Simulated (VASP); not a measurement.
# Cd (P6_3/mmc) in VASP: relaxation of cell and atoms with PBEsol

Aim: the relaxation of cell and atoms of Cd with PBEsol.

Everything below comes from runs of VASP 6.6.1. Logs are shortened: lines on timing, memory, paths and dates and some standing lists are left out, and cuts for length are marked.

**1. The cell of the first run**

Symmetry: P6_3/mmc, No. 194, hexagonal system. The conventional cell has a = 3.014 Å, b = 3.014 Å, c = 5.301 Å, α = 90.00°, β = 90.00°, γ = 120.00°. Cd (site symmetry -6m2) has 12 Cd at 3.01 to 3.17 Å within 4.0 Å.

**2. Relaxation of cell and atoms, PBEsol**

File INCAR:

```
PREC     = Accurate       # precision mode
ENCUT    = 600            # plane-wave cutoff, eV
EDIFF    = 1E-6           # SCF threshold, eV
ISMEAR   = 0              # smearing method
SIGMA    = 0.1            # smearing width, eV
LREAL    = False          # projectors in reciprocal space
LASPH    = True           # aspherical terms in the spheres
NELM     = 60             # most SCF steps
ALGO     = Fast           # electronic algorithm
ISIF     = 3              # what is computed and relaxed
LWAVE    = False          # write WAVECAR
LCHARG   = False          # write CHGCAR
GGA      = PS             # functional
IBRION   = 2              # ionic algorithm
NSW      = 80             # ionic steps
EDIFFG   = -0.01          # ionic threshold
```

File KPOINTS:

```
regular mesh
0
Gamma
  18 18 8
```

File POSCAR:

```
Cd
1.0
    3.0137580632      0.0000000000      0.0000000000
   -1.5068790316      2.6099910436      0.0000000000
    0.0000000000      0.0000000000      5.3010963182
Cd
2
Direct
    0.3333333333      0.6666666667      0.2500000000
    0.6666666667      0.3333333333      0.7500000000
```

Potentials or basis: VASP PAW PBE potentials, release 64 (Cd).

Started as:

```
$ cat potpaw_PBE.64/Cd/POTCAR > POTCAR
$ mpirun -np 1 vasp_std > vasp.out
```

OUTCAR:

```text
PREC = Accurate
   ENCUT = 600
   EDIFF = 1E-6
   ISMEAR = 0
   LREAL = False
   LASPH = True
   NELM = 60
   ISIF = 3
   GGA = PS
   IBRION = 2
   NSW = 80
   EDIFFG = -0.01

 ion  position               nearest neighbor table
   1  0.333  0.667  0.250-   2 3.17   2 3.17   2 3.17   2 3.17   2 3.17   2 3.17
   2  0.667  0.333  0.750-   1 3.17   1 3.17   1 3.17   1 3.17   1 3.17   1 3.17

  LATTYP: Found a hexagonal cell.
 ALAT       =     3.0137580632
 C/A-ratio  =     1.7589654534

  Lattice vectors:

 A1 = (   3.0137580632,   0.0000000000,   0.0000000000)
 A2 = (  -1.5068790316,   2.6099910436,   0.0000000000)
 A3 = (   0.0000000000,   0.0000000000,   5.3010963182)

Analysis of symmetry for initial positions (statically):
=====================================================================
 Subroutine PRICEL returns:
 Original cell was already a primitive cell.

 Routine SETGRP: Setting up the symmetry group for a
 hexagonal supercell.

 Subroutine GETGRP returns: Found 24 space group operations
 (whereof 12 operations were pure point group operations)
 out of a pool of 24 trial point group operations.

The static configuration has the point symmetry D_3d.
 The point group associated with its full space group is D_6h.

Analysis of symmetry for dynamics (positions and initial velocities):
=====================================================================
 Subroutine PRICEL returns:
 Original cell was already a primitive cell.

 Routine SETGRP: Setting up the symmetry group for a
 hexagonal supercell.

 Subroutine GETGRP returns: Found 24 space group operations
 (whereof 12 operations were pure point group operations)
 out of a pool of 24 trial point group operations.

The dynamic configuration has the point symmetry D_3d.
 The point group associated with its full space group is D_6h.

 Subroutine INISYM returns: Found 24 space group operations
 (whereof 12 operations are pure point group operations),
 and found     1 'primitive' translations

----------------------------------------------------------------------------------------

                                     Primitive cell

  volume of cell :      41.6978

  direct lattice vectors                    reciprocal lattice vectors
     3.013758063  0.000000000  0.000000000     0.331811638  0.191571539  0.000000000
    -1.506879032  2.609991044  0.000000000     0.000000000  0.383143077  0.000000000
     0.000000000  0.000000000  5.301096318     0.000000000  0.000000000  0.188640225

  length of vectors
     3.013758063  3.013758063  5.301096318     0.383143077  0.383143077  0.188640225

  position of ions in fractional coordinates (direct lattice)
     0.333333333  0.666666667  0.250000000
     0.666666667  0.333333333  0.750000000

  ion indices of the primitive-cell ions
   primitive index   ion index
                 1           1
                 2           2

----------------------------------------------------------------------------------------

 KPOINTS: regular mesh

Automatic generation of k-mesh.
 Grid dimensions read from file:
 generate k-points for:   18   18    8

 Generating k-lattice:

  Cartesian coordinates                     Fractional coordinates (reciprocal lattice)
     0.018433980  0.010642863  0.000000000     0.055555556  0.000000000  0.000000000
     0.000000000  0.021285727  0.000000000     0.000000000  0.055555556  0.000000000
     0.000000000  0.000000000  0.023580028     0.000000000  0.000000000  0.125000000

  Length of vectors
     0.021285727  0.021285727  0.023580028

  Shift w.r.t. Gamma in fractional coordinates (k-lattice)
     0.000000000  0.000000000  0.000000000

 Subroutine IBZKPT returns following result:
 ===========================================

 Found    185 irreducible k-points:

 Following reciprocal coordinates:
            Coordinates               Weight
  0.000000  0.000000  0.000000      1.000000
  0.055556 -0.000000  0.000000      6.000000
  0.111111 -0.000000  0.000000      6.000000
  0.166667 -0.000000  0.000000      6.000000
  0.222222 -0.000000  0.000000      6.000000
  0.277778 -0.000000  0.000000      6.000000
[... 16 lines left out ...]
  0.333333  0.111111  0.000000     12.000000
  0.388889  0.111111  0.000000     12.000000
 [... further k-points ...]
   k-points           NKPTS =    185   k-points in BZ     NKDIM =    185   number of bands    NBANDS=     16
   number of dos      NEDOS =    301   number of ions     NIONS =      2
   total plane-waves  NPLWV =  24192
   dimension x,y,z NGX =    24 NGY =   24 NGZ =   42
   dimension x,y,z NGXF=    48 NGYF=   48 NGZF=   84
   ions per type =               2
   NGX,Y,Z   is equivalent  to a cutoff of  13.24, 13.24, 13.17 a.u.
   NGXF,Y,Z  is equivalent  to a cutoff of  26.48, 26.48, 26.34 a.u.
 SYSTEM =  unknown system
   PREC   = accura    normal or accurate (medium, high low for compatibility)
   ISTART =      0    job   : 0-new  1-cont  2-samecut
   ICHARG =      2    charge: 1-file 2-atom 10-const
   ISPIN  =      1    spin polarized calculation?
   LNONCOLLINEAR =      F non collinear calculations
   LSORBIT =      F    spin-orbit coupling
   LASPH  =      T    aspherical Exc in radial PAW
   ENCUT  =  600.0 eV  44.10 Ry    6.64 a.u.   6.02  6.02 10.59*2*pi/ulx,y,z
   NELM   =     60;   NELMIN=  2; NELMDL= -5     # of ELM steps
   EDIFF  = 0.1E-05   stopping-criterion for ELM
   LREAL  =      F    real-space projection
   EDIFFG = -.1E-01   stopping-criterion for IOM
   NSW    =     80    number of steps for IOM
   IBRION =      2    ionic relax: 0-MD 1-quasi-New 2-CG
   NFREE  =      1    steps in history (QN), initial steepest desc. (CG)
   ISIF   =      3    stress and relaxation
   ISYM   =      2    0-nonsym 1-usesym 2-fastsym
   POTIM  = 0.5000    time-step for ionic-motion
   TEBEG  =    0.0;   TEEND  =   0.0 temperature during run
   PSTRESS=    0.0 pullay stress
   NELECT =      24.0000    total number of electrons
   NUPDOWN=      -1.0000    fix difference up-down
   EMIN   =  10.00;   EMAX   =-10.00  energy-range for DOS
   EFERMI =   0.00;   METHOD = LEGACY
   ISMEAR =     0;   SIGMA  =   0.10  broadening in eV -4-tet -1-fermi 0-gaus
   EFERMI_NEDOS =   21; number of points for ismear=-14 and -15
   IALGO  =     68    algorithm
   IMIX   =      4    mixing-type and parameters
     AMIX     =   0.40;   BMIX     =  1.00
     AMIX_MAG =   1.60;   BMIX_MAG =  1.00
  volume/ion in A,a.u.               =      20.85       140.70
  Fermi-wavevector in a.u.,A,eV,Ry     =   1.361782  2.573395 25.231322  1.854450
  Thomas-Fermi vector in A             =   2.488328
   LORBIT       =      0    0 simple, 1 ext, 2 COOP (PROOUT), +10 PAW based schemes
   GGA     = PS    functional components
   LHFCALC =     F    Hartree Fock is set to
   AEXX    =    0.0000 exact exchange contribution
   IVDW    =     0    specifies the selected vdW correction
   LEPSILON=     F    determine dielectric tensor
   LRPA    =     F    only Hartree local field effects (RPA)
 conjugate gradient relaxation of ions
 non-spin polarized calculation
 RMM-DIIS sequential band-by-band and
 Gauss-broadening in eV      SIGMA  =   0.10
  energy-cutoff  :      600.00
  volume of cell :       41.70
 maximum number of plane-waves:      1422
   NGX = 13   NGY = 13   NGZ = 21

--------------------------------------- Ionic step        1  -------------------------------------------

 number of electron      23.9999990 magnetization

 Free energy of the ion-electron system (eV)
  ---------------------------------------------------
  ext. energy  EPLUGINS =         0.00000000
  ---------------------------------------------------
  free energy    TOTEN  =        -2.39158193 eV

  energy without entropy =       -2.38808848  energy(sigma->0) =       -2.38983521

------------------------ aborting loop because EDIFF is reached ----------------------------------------

  FORCE on cell =-STRESS in cart. coord.  units (eV):
  Direction    XX          YY          ZZ          XY          YZ          ZX
  --------------------------------------------------------------------------------------
  -------------------------------------------------------------------------------------
  Total       -0.1210637     -0.1210637      0.3181424     -0.0000000     -0.0000000      0.0000000
  in kB       -4.6516963     -4.6516963     12.2241595     -0.0000000     -0.0000000      0.0000000
  external PRESSURE =       0.9735889 kB  Pullay stress =       0.0000000 kB

 VOLUME and BASIS-vectors are now :
 -----------------------------------------------------------------------------
  energy-cutoff  :      600.00
  volume of cell :       41.70
      direct lattice vectors                 reciprocal lattice vectors
     3.013758063  0.000000000  0.000000000     0.331811638  0.191571539  0.000000000
    -1.506879032  2.609991044  0.000000000     0.000000000  0.383143077  0.000000000
     0.000000000  0.000000000  5.301096318     0.000000000  0.000000000  0.188640225
[... 253 lines left out ...]
 POSITION                                       TOTAL-FORCE (eV/Angst)
 -----------------------------------------------------------------------------------
     -0.00000      1.70578      1.40121        -0.000000     -0.000000     -0.000000
      1.47725      0.85289      4.20364         0.000000      0.000000      0.000000
 -----------------------------------------------------------------------------------
    total drift:                               -0.000000      0.000000      0.000000

  FREE ENERGIE OF THE ION-ELECTRON SYSTEM (eV)
  ---------------------------------------------------
  free  energy   TOTEN  =        -2.4008983235 eV

  energy  without entropy=       -2.3984318079  energy(sigma->0) =       -2.39966507

--------------------------------------- Ionic step        9  -------------------------------------------

 number of electron      24.0000004 magnetization

 Free energy of the ion-electron system (eV)
  ---------------------------------------------------
  ext. energy  EPLUGINS =         0.00000000
  ---------------------------------------------------
  free energy    TOTEN  =        -2.40095949 eV

  energy without entropy =       -2.39852765  energy(sigma->0) =       -2.39974357

 E-fermi :   3.0395     XC(G=0): -11.3262

 val. band max:        3.0323982569   @ k =   0.0556  -0.0000   0.2500
 cond. band min:       3.0558575990   @ k =   0.2222   0.0556   0.1250
 fundamental gap:      0.0234593422
 Fermi energy:         3.0395257642

 k-point     1 :       0.0000    0.0000    0.0000
  band No.  band energies     occupation
      1      -7.0010      2.00000
      2      -6.7326      2.00000
      3      -6.3105      2.00000
      4      -6.3105      2.00000
      5      -6.2576      2.00000
      6      -6.2576      2.00000
[... 8 lines left out ...]
     15      17.5464      0.00000
     16      17.8999      0.00000
[... 419 lines left out ...]
 k-point    24 :       0.3889    0.1111    0.0000
  band No.  band energies     occupation
      1      -6.9890      2.00000
      2      -6.7802      2.00000
      3      -6.6996      2.00000
      4      -6.2302      2.00000
      5      -6.0711      2.00000
      6      -5.9672      2.00000
[... 8 lines left out ...]
     15       7.4321      0.00000
     16       9.4678      0.00000

 [... further k-points ...]

------------------------ aborting loop because EDIFF is reached ----------------------------------------

  FORCE on cell =-STRESS in cart. coord.  units (eV):
  Direction    XX          YY          ZZ          XY          YZ          ZX
  --------------------------------------------------------------------------------------
  -------------------------------------------------------------------------------------
  Total        0.0059958      0.0059958      0.0036389      0.0000000      0.0000000      0.0000000
  in kB        0.2274490      0.2274490      0.1380405      0.0000000      0.0000000      0.0000000
  external PRESSURE =       0.1976462 kB  Pullay stress =       0.0000000 kB

 VOLUME and BASIS-vectors are now :
 -----------------------------------------------------------------------------
  energy-cutoff  :      600.00
  volume of cell :       42.24
      direct lattice vectors                 reciprocal lattice vectors
     2.951390059 -0.000000000 -0.000000000     0.338823395  0.195619778  0.000000000
    -1.475695029  2.555978767 -0.000000000     0.000000000  0.391239557  0.000000000
     0.000000000 -0.000000000  5.598771836     0.000000000  0.000000000  0.178610601

 POSITION                                       TOTAL-FORCE (eV/Angst)
 -----------------------------------------------------------------------------------
     -0.00000      1.70399      1.39969        -0.000000      0.000000     -0.000000
      1.47570      0.85199      4.19908         0.000000     -0.000000      0.000000
 -----------------------------------------------------------------------------------
    total drift:                               -0.000000      0.000000      0.000000

  FREE ENERGIE OF THE ION-ELECTRON SYSTEM (eV)
  ---------------------------------------------------
  free  energy   TOTEN  =        -2.4009594895 eV

  energy  without entropy=       -2.3985276507  energy(sigma->0) =       -2.39974357

 reached required accuracy - stopping structural energy minimisation
```

Wall time 10 min (1 thread of Intel Xeon 8259CL, shared host); peak memory 0.27 GiB.

Results:

```
Free energy                           : -2.4010 eV
Relaxed volume                        : 21.12 Å³/atom
Relaxed cell                          : a = 2.951 Å, b = 2.951 Å, c = 5.599 Å, α = 90.00°, β = 90.00°, γ = 120.00°
Space group after relaxing (to 0.1 Å) : P6_3/mmc (No. 194)
Energy gained by relaxing             : 4.7 meV/atom
Ionic steps                           : 9
Pressure after relaxing               : 0.0 GPa
Band gap on the k mesh                : zero (bands 12 and 13 overlap by 4.66 eV)
```

The path:
```csv
step,energy change (eV),largest force (eV/Å),pressure (GPa),volume (Å³)
1,0.0000,0.0000,0.10,41.70
2,-0.0033,0.0000,0.04,41.77
3,-0.0081,0.0000,0.01,41.93
4,-0.0093,0.0000,0.13,42.19
5,-0.0093,0.0000,0.15,42.16
6,-0.0094,0.0000,0.09,42.17
7,-0.0094,0.0000,0.11,42.17
8,-0.0093,0.0000,-0.10,42.37
9,-0.0094,0.0000,0.02,42.24
```

Final structure:
```
Cd
1.0
     2.95139    0.00000    0.00000
    -1.47570    2.55598    0.00000
     0.00000    0.00000    5.59877
Cd
2
Direct
  0.33333 0.66667 0.25000
  0.66667 0.33333 0.75000
```

Caveat: the PAW data sets were made with another functional, which shifts forces and pressure a little.
